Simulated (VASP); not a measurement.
# LiTlS2 in VASP: further runs

Aim: see how the results for LiTlS2 move with the level of theory and the settings. Levels: PBE, r2SCAN. Tasks: single point.

All numbers are computed with VASP 6.6.1; they aren't measurements. Logs are shortened: lines on timing, memory, paths and dates and some standing lists are left out, and cuts for length are marked.

### Step 1. The cell of the first run

It takes space group R3m (No. 160, trigonal). The conventional cell has a = 4.062 Å, b = 4.062 Å, c = 19.887 Å, α = 90.00°, β = 90.00°, γ = 120.00°. Li (site symmetry 3m) has 4 S at 2.40 to 2.52 Å within 3.2 Å. Tl (site symmetry 3m) has 4 S at 2.41 to 2.63 Å within 3.2 Å. S (site symmetry 3m) has 3 Li at 2.40 Å and 1 Tl at 2.41 Å within 3.2 Å. S (site symmetry 3m) has 1 Li at 2.52 Å and 3 Tl at 2.63 Å within 3.3 Å.

### Step 2. Single point, PBE (uniaxial z strain -0.9%)

INCAR

```
ALGO     = Normal         # electronic algorithm
EDIFF    = 1E-7           # SCF threshold, eV
ENCUT    = 520            # plane-wave cutoff, eV
GGA      = PE             # functional
ISIF     = 2              # what is computed and relaxed
ISMEAR   = -1             # smearing method
LASPH    = True           # aspherical terms in the spheres
LCHARG   = False          # write CHGCAR
LREAL    = False          # projectors in reciprocal space
LWAVE    = False          # write WAVECAR
NBANDS   = 22             # bands
NELM     = 100            # most SCF steps
PREC     = Accurate       # precision mode
SIGMA    = 0.02           # smearing width, eV
```

KPOINTS

```
k-points
0
Gamma
  8 8 8
```

POSCAR

```
LiTlS2
1.0
    2.0307680668      1.1724644900      6.6290441957
   -2.0307680668      1.1724644900      6.6290441957
    0.0000000000     -2.3449289801      6.6290441957
Li Tl S
1 1 2
Direct
    1.0094540392      0.0094540392      0.0094540392
    0.4896211527      0.4896211527      0.4896211527
    0.3683944047      0.3683944047      0.3683944047
    0.8825304033      0.8825304033      0.8825304033
```

Potentials or basis: VASP PAW PBE potentials, release 64 (Li_sv, Tl_d, S).

On the command line:

```
> cat potpaw_PBE.64/Li_sv/POTCAR potpaw_PBE.64/Tl_d/POTCAR potpaw_PBE.64/S/POTCAR > POTCAR
> mpirun -np 1 vasp_std > vasp.out
```

OUTCAR:

```text
EDIFF = 1E-7
   ENCUT = 520
   GGA = PE
   ISIF = 2
   ISMEAR = -1
   LASPH = True
   LREAL = False
   NELM = 100
   PREC = Accurate

 ion  position               nearest neighbor table
   1  0.009  0.009  0.009-   3 2.40   3 2.40   3 2.40   4 2.52
   2  0.490  0.490  0.490-   3 2.41   4 2.63   4 2.63   4 2.63
   3  0.368  0.368  0.368-   1 2.40   1 2.40   1 2.40   2 2.41
   4  0.883  0.883  0.883-   1 2.52   2 2.63   2 2.63   2 2.63

  LATTYP: Found a trigonal (rhomboedric) cell.
 ALAT       =     7.0315658903
 COS(alpha) =     0.8331806036

  Lattice vectors:

 A1 = (   2.0307680668,   1.1724644900,   6.6290441957)
 A2 = (  -2.0307680668,   1.1724644900,   6.6290441957)
 A3 = (   0.0000000000,  -2.3449289801,   6.6290441957)

Analysis of symmetry for initial positions (statically):
=====================================================================
 Subroutine PRICEL returns:
 Original cell was already a primitive cell.

 Routine SETGRP: Setting up the symmetry group for a
 trigonal (rhombohedral) supercell.

 Subroutine GETGRP returns: Found  6 space group operations
 (whereof  6 operations were pure point group operations)
 out of a pool of 12 trial point group operations.

The static configuration has the point symmetry C_3v.

Analysis of symmetry for dynamics (positions and initial velocities):
=====================================================================
 Subroutine PRICEL returns:
 Original cell was already a primitive cell.

 Routine SETGRP: Setting up the symmetry group for a
 trigonal (rhombohedral) supercell.

 Subroutine GETGRP returns: Found  6 space group operations
 (whereof  6 operations were pure point group operations)
 out of a pool of 12 trial point group operations.

The dynamic configuration has the point symmetry C_3v.

 Subroutine INISYM returns: Found  6 space group operations
 (whereof  6 operations are pure point group operations),
 and found     1 'primitive' translations

----------------------------------------------------------------------------------------

                                     Primitive cell

  volume of cell :      94.7027

  direct lattice vectors                    reciprocal lattice vectors
     2.030768067  1.172464490  6.629044196     0.246212262  0.142150716  0.050283770
    -2.030768067  1.172464490  6.629044196    -0.246212262  0.142150716  0.050283770
     0.000000000 -2.344928980  6.629044196     0.000000000 -0.284301432  0.050283770

  length of vectors
     7.031565890  7.031565890  7.031565890     0.288713979  0.288713979  0.288713979

  position of ions in fractional coordinates (direct lattice)
     0.009454039  0.009454039  0.009454039
     0.489621153  0.489621153  0.489621153
     0.368394405  0.368394405  0.368394405
     0.882530403  0.882530403  0.882530403

  ion indices of the primitive-cell ions
   primitive index   ion index
                 1           1
                 2           2
                 3           3
                 4           4

----------------------------------------------------------------------------------------

 KPOINTS: k-points

Automatic generation of k-mesh.
 Grid dimensions read from file:
 generate k-points for:    8    8    8

 Generating k-lattice:

  Cartesian coordinates                     Fractional coordinates (reciprocal lattice)
     0.030776533  0.017768839  0.006285471     0.125000000  0.000000000  0.000000000
    -0.030776533  0.017768839  0.006285471     0.000000000  0.125000000  0.000000000
     0.000000000 -0.035537679  0.006285471     0.000000000  0.000000000  0.125000000

  Length of vectors
     0.036089247  0.036089247  0.036089247

  Shift w.r.t. Gamma in fractional coordinates (k-lattice)
     0.000000000  0.000000000  0.000000000

 Subroutine IBZKPT returns following result:
 ===========================================

 Found     65 irreducible k-points:

 Following reciprocal coordinates:
            Coordinates               Weight
  0.000000  0.000000  0.000000      1.000000
  0.125000  0.000000  0.000000      6.000000
  0.250000  0.000000  0.000000      6.000000
  0.375000  0.000000 -0.000000      6.000000
  0.500000  0.000000  0.000000      3.000000
  0.125000  0.125000  0.000000      6.000000
[... 16 lines left out ...]
  0.250000  0.125000  0.125000      6.000000
  0.375000  0.125000  0.125000      6.000000
 [... further k-points ...]
   k-points           NKPTS =     65   k-points in BZ     NKDIM =     65   number of bands    NBANDS=     22
   number of dos      NEDOS =    301   number of ions     NIONS =      4
   total plane-waves  NPLWV = 157464
   dimension x,y,z NGX =    54 NGY =   54 NGZ =   54
   dimension x,y,z NGXF=   108 NGYF=  108 NGZF=  108
   ions per type =               1   1   2
   NGX,Y,Z   is equivalent  to a cutoff of  12.77, 12.77, 12.77 a.u.
   NGXF,Y,Z  is equivalent  to a cutoff of  25.53, 25.53, 25.53 a.u.
 SYSTEM =  unknown system
   PREC   = accura    normal or accurate (medium, high low for compatibility)
   ISTART =      0    job   : 0-new  1-cont  2-samecut
   ICHARG =      2    charge: 1-file 2-atom 10-const
   ISPIN  =      1    spin polarized calculation?
   LNONCOLLINEAR =      F non collinear calculations
   LSORBIT =      F    spin-orbit coupling
   LASPH  =      T    aspherical Exc in radial PAW
   ENCUT  =  520.0 eV  38.22 Ry    6.18 a.u.  13.07 13.07 13.07*2*pi/ulx,y,z
   NELM   =    100;   NELMIN=  2; NELMDL= -5     # of ELM steps
   EDIFF  = 0.1E-06   stopping-criterion for ELM
   LREAL  =      F    real-space projection
   EDIFFG = 0.1E-05   stopping-criterion for IOM
   NSW    =      0    number of steps for IOM
   IBRION =     -1    ionic relax: 0-MD 1-quasi-New 2-CG
   NFREE  =      0    steps in history (QN), initial steepest desc. (CG)
   ISIF   =      2    stress and relaxation
   ISYM   =      2    0-nonsym 1-usesym 2-fastsym
   POTIM  = 0.5000    time-step for ionic-motion
   TEBEG  =    0.0;   TEEND  =   0.0 temperature during run
   PSTRESS=    0.0 pullay stress
   NELECT =      28.0000    total number of electrons
   NUPDOWN=      -1.0000    fix difference up-down
   EMIN   =  10.00;   EMAX   =-10.00  energy-range for DOS
   EFERMI =   0.00;   METHOD = LEGACY
   ISMEAR =    -1;   SIGMA  =   0.02  broadening in eV -4-tet -1-fermi 0-gaus
   EFERMI_NEDOS =   21; number of points for ismear=-14 and -15
   IALGO  =     38    algorithm
   IMIX   =      4    mixing-type and parameters
     AMIX     =   0.40;   BMIX     =  1.00
     AMIX_MAG =   1.60;   BMIX_MAG =  1.00
  volume/ion in A,a.u.               =      23.68       159.77
  Fermi-wavevector in a.u.,A,eV,Ry     =   1.090620  2.060973 16.183476  1.189452
  Thomas-Fermi vector in A             =   2.226848
   LORBIT       =      0    0 simple, 1 ext, 2 COOP (PROOUT), +10 PAW based schemes
   GGA     = PE    functional components
   LHFCALC =     F    Hartree Fock is set to
   AEXX    =    0.0000 exact exchange contribution
   IVDW    =     0    specifies the selected vdW correction
   LEPSILON=     F    determine dielectric tensor
   LRPA    =     F    only Hartree local field effects (RPA)
 non-spin polarized calculation
  energy-cutoff  :      520.00
  volume of cell :       94.70
 maximum number of plane-waves:      2575
 NGX is ok and might be reduce to    54
   NGX = 27   NGY = 27   NGZ = 27

 number of electron      28.0000001 magnetization

 Free energy of the ion-electron system (eV)
  ---------------------------------------------------
  ext. energy  EPLUGINS =         0.00000000
  ---------------------------------------------------
  free energy    TOTEN  =       -14.64451464 eV

  energy without entropy =      -14.64445470  energy(sigma->0) =      -14.64448467

 E-fermi :   2.6036     XC(G=0):  -8.6146

 val. band max:        2.5260362797   @ k =   0.0000   0.0000   0.0000
 cond. band min:       2.6515882255   @ k =   0.0000   0.0000   0.0000
 fundamental gap:      0.1255519458
 Fermi energy:         2.6035688532

 k-point     1 :       0.0000    0.0000    0.0000
  band No.  band energies     occupation
      1     -41.4174      2.00000
      2     -10.3405      2.00000
      3      -9.5395      2.00000
      4      -8.5407      2.00000
      5      -8.5407      2.00000
      6      -8.3247      2.00000
[... 14 lines left out ...]
     21      10.3841      0.00000
     22      11.1271      0.00000

 k-point     2 :       0.1250    0.0000    0.0000
  band No.  band energies     occupation
      1     -41.4174      2.00000
      2     -10.3089      2.00000
      3      -9.5251      2.00000
      4      -8.5227      2.00000
      5      -8.4778      2.00000
      6      -8.3281      2.00000
[... 14 lines left out ...]
     21      10.7077      0.00000
     22      11.4182      0.00000

 k-point     3 :       0.2500    0.0000    0.0000
  band No.  band energies     occupation
      1     -41.4172      2.00000
      2     -10.2476      2.00000
      3      -9.4875      2.00000
      4      -8.4869      2.00000
      5      -8.3920      2.00000
      6      -8.3056      2.00000
[... 14 lines left out ...]
     21      11.2197      0.00000
     22      11.4752      0.00000

 k-point     4 :       0.3750    0.0000   -0.0000
  band No.  band energies     occupation
      1     -41.4170      2.00000
      2     -10.2070      2.00000
      3      -9.4462      2.00000
      4      -8.4650      2.00000
      5      -8.4059      2.00000
      6      -8.2737      2.00000
[... 14 lines left out ...]
     21      11.3123      0.00000
     22      12.0282      0.00000

 k-point     5 :       0.5000    0.0000    0.0000
  band No.  band energies     occupation
      1     -41.4169      2.00000
      2     -10.1957      2.00000
      3      -9.4282      2.00000
      4      -8.4599      2.00000
      5      -8.4148      2.00000
      6      -8.2558      2.00000
[... 14 lines left out ...]
     21      11.2463      0.00000
     22      12.1070      0.00000

 k-point     6 :       0.1250    0.1250    0.0000
  band No.  band energies     occupation
      1     -41.4174      2.00000
      2     -10.3077      2.00000
      3      -9.5240      2.00000
      4      -8.5227      2.00000
      5      -8.4771      2.00000
      6      -8.3282      2.00000
[... 14 lines left out ...]
     21      10.7392      0.00000
     22      11.3613      0.00000

 k-point     7 :       0.2500    0.1250    0.0000
  band No.  band energies     occupation
      1     -41.4173      2.00000
      2     -10.2616      2.00000
      3      -9.4967      2.00000
      4      -8.5001      2.00000
      5      -8.3880      2.00000
      6      -8.3249      2.00000
[... 324 lines left out ...]
      6      -8.3036      2.00000
[... 14 lines left out ...]
     21      11.8533      0.00000
     22      12.0774      0.00000

 k-point    21 :       0.5000    0.5000    0.0000
  band No.  band energies     occupation
      1     -41.4169      2.00000
      2     -10.1986      2.00000
      3      -9.4198      2.00000
      4      -8.4592      2.00000
      5      -8.4119      2.00000
      6      -8.2557      2.00000
[... 14 lines left out ...]
     21      12.3564      0.00000
     22      13.0313      0.00000

 k-point    22 :       0.1250    0.1250    0.1250
  band No.  band energies     occupation
      1     -41.4175      2.00000
      2     -10.3356      2.00000
      3      -9.5368      2.00000
      4      -8.5407      2.00000
      5      -8.5407      2.00000
      6      -8.3247      2.00000
[... 14 lines left out ...]
     21      10.4174      0.00000
     22      11.0490      0.00000

 k-point    23 :       0.2500    0.1250    0.1250
  band No.  band energies     occupation
      1     -41.4174      2.00000
      2     -10.3024      2.00000
      3      -9.5205      2.00000
      4      -8.5228      2.00000
      5      -8.4768      2.00000
      6      -8.3278      2.00000
[... 14 lines left out ...]
     21      10.7503      0.00000
     22      11.2041      0.00000

 k-point    24 :       0.3750    0.1250    0.1250
  band No.  band energies     occupation
      1     -41.4172      2.00000
      2     -10.2426      2.00000
      3      -9.4818      2.00000
      4      -8.4870      2.00000
      5      -8.3922      2.00000
      6      -8.3056      2.00000
[... 14 lines left out ...]
     21      10.9221      0.00000
     22      11.5289      0.00000

 [... further k-points ...]

------------------------ aborting loop because EDIFF is reached ----------------------------------------

  FORCE on cell =-STRESS in cart. coord.  units (eV):
  Direction    XX          YY          ZZ          XY          YZ          ZX
  --------------------------------------------------------------------------------------
  -------------------------------------------------------------------------------------
  Total        0.7638181      0.7638181      1.1374504      0.0000000     -0.0000000      0.0000000
  in kB       12.9222554     12.9222554     19.2433589      0.0000000     -0.0000000      0.0000000
  external PRESSURE =      15.0292899 kB  Pullay stress =       0.0000000 kB

 VOLUME and BASIS-vectors are now :
 -----------------------------------------------------------------------------
  energy-cutoff  :      520.00
  volume of cell :       94.70
      direct lattice vectors                 reciprocal lattice vectors
     2.030768067  1.172464490  6.629044196     0.246212262  0.142150716  0.050283770
    -2.030768067  1.172464490  6.629044196    -0.246212262  0.142150716  0.050283770
     0.000000000 -2.344928980  6.629044196     0.000000000 -0.284301432  0.050283770

 POSITION                                       TOTAL-FORCE (eV/Angst)
 -----------------------------------------------------------------------------------
      0.00000     -0.00000      0.18801         0.000000     -0.000000      0.022915
      0.00000     -0.00000      9.73716         0.000000     -0.000000      0.023234
      0.00000     -0.00000      7.32631         0.000000      0.000000     -0.194460
      0.00000     -0.00000     17.55100         0.000000     -0.000000      0.148311
 -----------------------------------------------------------------------------------
    total drift:                                0.000000      0.000000     -0.000147

  FREE ENERGIE OF THE ION-ELECTRON SYSTEM (eV)
  ---------------------------------------------------
  free  energy   TOTEN  =       -14.6445146391 eV

  energy  without entropy=      -14.6444547013  energy(sigma->0) =      -14.64448467
```

Run time: 3.3 min. Hardware: 1 thread of Intel Xeon 6975P-C (Granite Rapids), shared host; peak memory 0.46 GiB.

Results:

```
Free energy            : -14.6445 eV
Largest force          : 0.194 eV/Å
Band gap on the k mesh : 0.13 eV
```

Forces in eV/Å, atoms in the order of the input:
```
Li   0.000  0.000  0.023
Tl   0.000  0.000  0.023
S    0.000  0.000 -0.194
S    0.000  0.000  0.148
```

Levels at points of the mesh, in eV from the valence-band top:
| k point | band 10 | band 11 | band 12 | band 13 | band 14 | band 15 | band 16 | band 17 | band 18 | band 19 |
| --- | --- | --- | --- | --- | --- | --- | --- | --- | --- | --- |
| (0.00, 0.00, 0.00) | -1.25 | -1.25 | -0.56 | 0.00 | 0.00 | 0.13 | 4.88 | 5.59 | 5.59 | 6.73 |
| (0.50, 0.00, 0.00) | -2.82 | -2.21 | -2.04 | -1.78 | -0.65 | 2.34 | 4.13 | 5.96 | 6.64 | 6.78 |
| (0.50, 0.50, 0.00) | -3.04 | -2.17 | -1.66 | -1.02 | -0.41 | 1.28 | 3.13 | 6.06 | 6.08 | 7.30 |
| (0.50, 0.50, 0.50) | -2.01 | -1.18 | -1.18 | -0.14 | -0.14 | 1.23 | 4.91 | 5.93 | 5.93 | 6.45 |

Caveat: the cell differs from its parent crystal (uniaxial z strain -0.9%); the cutoff is under 1.25 times the usual one of these potentials, so pressure, stress and relaxed cells hold a basis-set (Pulay) error; spin-orbit coupling is left out, which moves the levels of the heavy elements.

### Step 3. Single point, r2SCAN (uniaxial z strain -0.9%)

POSCAR is that of step 2.

INCAR.step1

```
  PREC = Accurate
  ENCUT = 520
  ISMEAR = -1
  SIGMA = 0.02
  LREAL = False
  LASPH = True
  NELM = 100
  NBANDS = 22
  GGA = PE
  ALGO = Normal
  EDIFF = 1E-4
  LWAVE = True
  LCHARG = False
```

INCAR.step2

```
  PREC = Accurate
  ENCUT = 520
  EDIFF = 1E-7
  ISMEAR = -1
  SIGMA = 0.02
  LREAL = False
  LASPH = True
  NELM = 100
  ALGO = Normal
  ISIF = 2
  LWAVE = False
  LCHARG = False
  METAGGA = R2SCAN
  LMIXTAU = True
  NBANDS = 22
  ISTART = 1
```

KPOINTS

```
Automatic mesh
0
Gamma
  8 8 8
```

Potentials or basis: VASP PAW PBE potentials, release 64 (Li_sv, Tl_d, S).

On the command line:

```
> cat potpaw_PBE.64/Li_sv/POTCAR potpaw_PBE.64/Tl_d/POTCAR potpaw_PBE.64/S/POTCAR > POTCAR
> cp INCAR.step1 INCAR
> mpirun -np 1 vasp_std > vasp.out
> cp INCAR.step2 INCAR
> mpirun -np 1 vasp_std > vasp.out
```

Run time: 16 min. Hardware: 1 thread of Intel Xeon 6975P-C (Granite Rapids), shared host; peak memory 0.51 GiB.

The run converged. Its results:

```yaml
Free_energy: -74.3873 eV
Largest_force: 0.028 eV/Å
Band_gap_on_the_k_mesh: 0.40 eV
```

Forces in eV/Å, atoms in the order of the input:
```
Li   0.000  0.000 -0.011
Tl   0.000  0.000 -0.028
S    0.000  0.000  0.025
S    0.000  0.000  0.014
```

Levels at points of the mesh, in eV from the valence-band top:
| k point | band 10 | band 11 | band 12 | band 13 | band 14 | band 15 | band 16 | band 17 | band 18 | band 19 |
| --- | --- | --- | --- | --- | --- | --- | --- | --- | --- | --- |
| (0.00, 0.00, 0.00) | -1.28 | -1.28 | -0.55 | 0.00 | 0.00 | 0.40 | 5.38 | 6.03 | 6.03 | 7.30 |
| (0.50, 0.00, 0.00) | -2.88 | -2.25 | -2.10 | -1.79 | -0.66 | 2.63 | 4.49 | 6.41 | 7.13 | 7.27 |
| (0.50, 0.50, 0.00) | -3.10 | -2.24 | -1.68 | -1.04 | -0.42 | 1.55 | 3.46 | 6.52 | 6.60 | 7.85 |
| (0.50, 0.50, 0.50) | -2.04 | -1.21 | -1.21 | -0.14 | -0.14 | 1.50 | 5.38 | 6.37 | 6.37 | 7.01 |

Caveat: the cell differs from its parent crystal (uniaxial z strain -0.9%); the cutoff is under 1.25 times the usual one of these potentials, so pressure, stress and relaxed cells hold a basis-set (Pulay) error; the PAW data sets were made with another functional, which shifts forces and pressure a little; spin-orbit coupling is left out, which moves the levels of the heavy elements. A k mesh can miss the band edges.

(Part 1 of 2 ends here.)
